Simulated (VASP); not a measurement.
A run of VASP 6.6.1:

File INCAR:

```
  ALGO = Normal
  EDIFF = 1E-7
  ENCUT = 520
  GGA = PE
  ISIF = 2
  ISMEAR = -1
  LASPH = True
  LCHARG = False
  LREAL = False
  LWAVE = False
  NBANDS = 12
  NELM = 80
  PREC = Accurate
  SIGMA = 0.05
```

The input KPOINTS:

```
k-points
0
Gamma
  16 16 14
```

File POSCAR:

```
Hg
1.0
    2.8017333683      0.0000000000      0.0000000000
   -1.4008666841      2.4263722715      0.0000000000
    0.0000000000      0.0000000000      2.7052285339
Hg
1
Direct
    0.0000000000      0.0000000000      0.0000000000
```

Potentials or basis: VASP PAW PBE potentials, release 64 (Hg).

Command:

```console
$ cat potpaw_PBE.64/Hg/POTCAR > POTCAR
$ mpirun -np 1 vasp_std > vasp.out
```

Hardware: 1 thread of Intel(R) Xeon(R) Platinum 8275CL CPU @ 3.00GHz (Skylake/Cascade Lake), on a shared host.

Problem. Estimate the wall time of this run.

Solution. Wall time 51 s on 1 thread of Intel(R) Xeon(R) Platinum 8275CL CPU @ 3.00GHz (Skylake/Cascade Lake), on a shared host, peak memory 0.17 GiB. Counts: scf iterations 12, k points 240.
